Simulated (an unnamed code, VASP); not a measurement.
**One calculation of MgO, two programs**

File INCAR:

```
SYSTEM = MgO
  ALGO = Normal
  EDIFF = 1E-6
  ENCUT = 840
  GGA = PE
  GGA_COMPAT = .False.
  ISIF = 2
  ISMEAR = 0
  LASPH = .True.
  LCHARG = .False.
  LREAL = .False.
  LWAVE = .False.
  NBANDS = 15
  NELM = 120
  PREC = Accurate
  SIGMA = 0.05
```

KPOINTS

```
k-points
0
Gamma
  10 10 10
  0 0 0
```

File POSCAR:

```
MgO
1.0
    0.0000000000      2.1448745921      2.1448745921
    2.1448745921      0.0000000000      2.1448745921
    2.1448745921      2.1448745921      0.0000000000
Mg O
1 1
Direct
    0.0133061842      0.0133061842     -0.0133061842
    0.4797858112      0.4797858112      0.5202141888
```

Input for the unnamed code:

```yaml
crystal:
  lattice:
    - [0.0, 2.1448745921, 2.1448745921]
    - [2.1448745921, 0.0, 2.1448745921]
    - [2.1448745921, 2.1448745921, 0.0]
  atoms:
    - { symbol: Mg, position: [0.0133061842, 0.0133061842, -0.0133061842] }
    - { symbol: O, position: [0.4797858112, 0.4797858112, 0.5202141888] }
basis:
  ecutwfc: 520.0
kpoints:
  mp_grid: { grid: [10, 10, 10] }
hamiltonian:
  xc: pbe
  pseudopotentials: { kind: paw, paw: { folder: soft_1 } }
scf:
  occupations: { method: gaussian, width: 0.05 }
output:
  forces: true
  stress: true
  eigenvalues: true
```

Change from the starting cell: mode 6 frozen in at -0.086 Å, equal normal strain along x, y and z +0.0083.

Alike in both runs: task single point; functional PBE; k mesh 10 × 10 × 10; occupations gaussian, width 0.05 eV; no spin polarisation.

|  | VASP | unnamed code |
| --- | --- | --- |
| version | VASP 6.6.1 | unnamed code |
| potentials or method | VASP PAW PBE potentials, release 64 (Mg_sv, O) | scalar-relativistic, plane waves, PAW |
| plane-wave cutoff (eV) | 840 | 520 |
| valence electrons in the cell | 16 | 16 |

VASP gave:

* gap on the k mesh at the Fermi level (eV): 4.22
* least direct gap on the mesh (eV): 4.22
* pressure (GPa): -1.9
* traceless stress, the component that is largest in VASP (GPa): 4.08
* rms of the force components (eV/Å): 0.410

**Question.** Which values does the unnamed code return?

**Answer.** gap on the k mesh at the Fermi level (eV): 4.23; least direct gap on the mesh (eV): 4.23; pressure (GPa): -1.8; traceless stress, the component that is largest in VASP (GPa): 4.03; rms of the force components (eV/Å): 0.402.

Atom by atom the forces differ by 0.009 eV/Å (rms over components). With one functional, cell and mesh, what is left measures potentials, basis and numerics.

How long it took:

|  | unnamed code | VASP |
| --- | --- | --- |
| wall time | 0.99 s | not given |
| run on | 1 thread | 1 core |
| processor | AMD EPYC 9R45 (Zen 5) | Intel Xeon Platinum 8259CL (Skylake/Cascade Lake) |
| launch command | `dft run input.yaml --threads 1 --pin off --max-ram 2048MiB --backend cpu --events-out ev --progress --plain --runs-dir out` | `mpirun -np 1 vasp_std > vasp.out` |

Each time is that of a single run on a host shared with other jobs, which can slow it. A time includes anything else that the run computed. The unnamed code was a development build. These times show the scale of the cost.
